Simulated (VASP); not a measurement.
# Cd (P6_3/mmc) in VASP: notebook, part 2 of 2

VASP 6.6.1. Earlier steps stand in the parts before.

## (6) Single point, PBEsol (21.15 Å³/atom)

This run uses another cell than the first one, of 21.15 Å³/atom.

File INCAR:

```
PREC = Accurate ; ENCUT = 520
EDIFF = 1E-7 ; ISMEAR = -1
SIGMA = 0.05 ; LREAL = False
LASPH = True ; NELM = 100
ALGO = Normal ; ISIF = 2
LWAVE = False ; LCHARG = True
GGA = PS ; LELF = True
LVHAR = True ; NBANDS = 19
```

File KPOINTS:

```
regular mesh
0
Gamma
  14 14 7
```

File POSCAR:

```
Cd
1.0
    2.9588794728      0.0000000000      0.0000000000
   -1.4794397363      2.5624647901      0.0000000000
    0.0000000000      0.0000000000      5.5799465150
Cd
2
Direct
    0.3333333333      0.6666666667      0.2500000000
    0.6666666667      0.3333333333      0.7500000000
```

Potentials or basis: VASP PAW PBE potentials, release 64 (Cd).

On the command line:

```sh
> cat potpaw_PBE.64/Cd/POTCAR > POTCAR
> mpirun -np 1 vasp_std > vasp.out
```

OUTCAR:

```text
PREC = Accurate
   ENCUT = 520
   EDIFF = 1E-7
   ISMEAR = -1
   LREAL = False
   LASPH = True
   NELM = 100
   ISIF = 2
   GGA = PS

 ion  position               nearest neighbor table
   1  0.333  0.667  0.250-   2 3.27   2 3.27   2 3.27   2 3.27   2 3.27   2 3.27
   2  0.667  0.333  0.750-   1 3.27   1 3.27   1 3.27   1 3.27   1 3.27   1 3.27

  LATTYP: Found a hexagonal cell.
 ALAT       =     2.9588794728
 C/A-ratio  =     1.8858309594

  Lattice vectors:

 A1 = (   2.9588794728,   0.0000000000,   0.0000000000)
 A2 = (  -1.4794397363,   2.5624647901,   0.0000000000)
 A3 = (   0.0000000000,   0.0000000000,   5.5799465150)

Analysis of symmetry for initial positions (statically):
=====================================================================
 Subroutine PRICEL returns:
 Original cell was already a primitive cell.

 Routine SETGRP: Setting up the symmetry group for a
 hexagonal supercell.

 Subroutine GETGRP returns: Found 24 space group operations
 (whereof 12 operations were pure point group operations)
 out of a pool of 24 trial point group operations.

The static configuration has the point symmetry D_3d.
 The point group associated with its full space group is D_6h.

Analysis of symmetry for dynamics (positions and initial velocities):
=====================================================================
 Subroutine PRICEL returns:
 Original cell was already a primitive cell.

 Routine SETGRP: Setting up the symmetry group for a
 hexagonal supercell.

 Subroutine GETGRP returns: Found 24 space group operations
 (whereof 12 operations were pure point group operations)
 out of a pool of 24 trial point group operations.

The dynamic configuration has the point symmetry D_3d.
 The point group associated with its full space group is D_6h.

 Subroutine INISYM returns: Found 24 space group operations
 (whereof 12 operations are pure point group operations),
 and found     1 'primitive' translations

[... 110 lines left out ...]
   EFERMI_NEDOS =   21; number of points for ismear=-14 and -15
   IALGO  =     38    algorithm
   IMIX   =      4    mixing-type and parameters
     AMIX     =   0.40;   BMIX     =  1.00
     AMIX_MAG =   1.60;   BMIX_MAG =  1.00
  volume/ion in A,a.u.               =      21.15       142.75
  Fermi-wavevector in a.u.,A,eV,Ry     =   1.355211  2.560977 24.988408  1.836596
  Thomas-Fermi vector in A             =   2.482317
   LORBIT       =      0    0 simple, 1 ext, 2 COOP (PROOUT), +10 PAW based schemes
   GGA     = PS    functional components
   LHFCALC =     F    Hartree Fock is set to
   AEXX    =    0.0000 exact exchange contribution
   IVDW    =     0    specifies the selected vdW correction
   LEPSILON=     F    determine dielectric tensor
   LRPA    =     F    only Hartree local field effects (RPA)
 non-spin polarized calculation
  energy-cutoff  :      520.00
  volume of cell :       42.31
 maximum number of plane-waves:      1172
 NGX is ok and might be reduce to    24

 number of electron      24.0000004 magnetization

 Free energy of the ion-electron system (eV)
  ---------------------------------------------------
  ext. energy  EPLUGINS =         0.00000000
  ---------------------------------------------------
  free energy    TOTEN  =        -2.39172732 eV

  energy without entropy =       -2.38562953  energy(sigma->0) =       -2.38867842

 E-fermi :   2.9470     XC(G=0): -11.3179

 val. band max:        2.9406707015   @ k =   0.3571   0.2143   0.2857
 cond. band min:       2.9844451192   @ k =   0.3571   0.2857   0.2857
 fundamental gap:      0.0437744177
 Fermi energy:         2.9469568700

 k-point     1 :       0.0000    0.0000    0.0000
  band No.  band energies     occupation
      1      -6.9925      2.00000
      2      -6.7151      2.00000
      3      -6.3078      2.00000
      4      -6.3078      2.00000
      5      -6.2535      2.00000
      6      -6.2535      2.00000
[... 505 lines left out ...]
      6      -6.0851      2.00000
[... 11 lines left out ...]
     18       9.0201      0.00000
     19      10.9966      0.00000

 [... further k-points ...]

------------------------ aborting loop because EDIFF is reached ----------------------------------------

  FORCE on cell =-STRESS in cart. coord.  units (eV):
  Direction    XX          YY          ZZ          XY          YZ          ZX
  --------------------------------------------------------------------------------------
  -------------------------------------------------------------------------------------
  Total        0.1111003      0.1111003     -0.1630876      0.0000000      0.0000000      0.0000000
  in kB        4.2073708      4.2073708     -6.1761278      0.0000000      0.0000000      0.0000000
  external PRESSURE =       0.7462046 kB  Pullay stress =       0.0000000 kB

 VOLUME and BASIS-vectors are now :
 -----------------------------------------------------------------------------
  energy-cutoff  :      520.00
  volume of cell :       42.31
      direct lattice vectors                 reciprocal lattice vectors
     2.958879473  0.000000000  0.000000000     0.337965777  0.195124632  0.000000000
    -1.479439736  2.562464790  0.000000000     0.000000000  0.390249265  0.000000000
     0.000000000  0.000000000  5.579946515     0.000000000  0.000000000  0.179213187

 POSITION                                       TOTAL-FORCE (eV/Angst)
 -----------------------------------------------------------------------------------
     -0.00000      1.70831      1.39499         0.000000     -0.000000      0.000000
      1.47944      0.85415      4.18496        -0.000000      0.000000      0.000000
 -----------------------------------------------------------------------------------
    total drift:                                0.000000     -0.000000      0.000000

  FREE ENERGIE OF THE ION-ELECTRON SYSTEM (eV)
  ---------------------------------------------------
  free  energy   TOTEN  =        -2.3917273170 eV

  energy  without entropy=       -2.3856295324  energy(sigma->0) =       -2.38867842
```

stdout:

```text
POSCAR found type information on POSCAR Cd
 POSCAR found :  1 types and       2 ions
 scaLAPACK will be used
 -----------------------------------------------------------------------------
|                                                                             |
|                                                                             |
|     You enforced a specific xc type in the INCAR file but a different       |
|     I HOPE YOU KNOW WHAT YOU ARE DOING!                                     |
|                                                                             |
 -----------------------------------------------------------------------------

 LDA part: xc-table for (Slater+PW92), standard interpolation
 POSCAR, INCAR and KPOINTS ok, starting setup
 FFT: planning ... GRIDC
 FFT: planning ... GRID_SOFT
 FFT: planning ... GRID
 WAVECAR not read
 entering main loop
```

Wall time 31 s (1 thread of Intel Xeon 6975P-C (Granite Rapids), shared host); peak memory 0.2 GiB.

Results:

```yaml
Free_energy: -2.3917 eV
Pressure: 0.1 GPa
Band_gap_on_the_k_mesh: zero (bands 12 and 13 overlap by 4.33 eV)
```

Caveat: the PAW data sets were made with another functional, which shifts forces and pressure a little.

## (7) The runs side by side

| cell | gap on the mesh (eV) | pressure (GPa) |
| --- | --- | --- |
| a = 2.918, b = 2.918, c = 5.503 Å, angles 90.0, 90.0, 120.0°, 2 atoms | none | 3.0 |
| a = 2.890, b = 2.890, c = 5.618 Å, angles 90.0, 90.0, 120.0°, 2 atoms | none | 3.6 |
| a = 2.939, b = 2.939, c = 5.542 Å, angles 90.0, 90.0, 120.0°, 2 atoms | none | 1.4 |
| a = 2.979, b = 2.979, c = 5.449 Å, angles 90.0, 90.0, 120.0°, 2 atoms | none | 0.2 |
| a = 2.959, b = 2.959, c = 5.580 Å, angles 90.0, 90.0, 120.0°, 2 atoms | none | 0.1 |

Alike in all rows: task single point; level PBEsol; potentials or basis VASP PAW PBE potentials, release 64 (Cd); no spin polarisation; k mesh 14 × 14 × 7; cutoff (eV) 520; smearing fermi-dirac 0.05 eV.

Caveats: the PAW data sets were made with another functional, which shifts forces and pressure a little; the cell stands under pressure (at least some runs).

Absolute energies hang on the potentials; compare differences alone.

The gap in the log of VASP goes by the Fermi energy; the results here count the filled bands.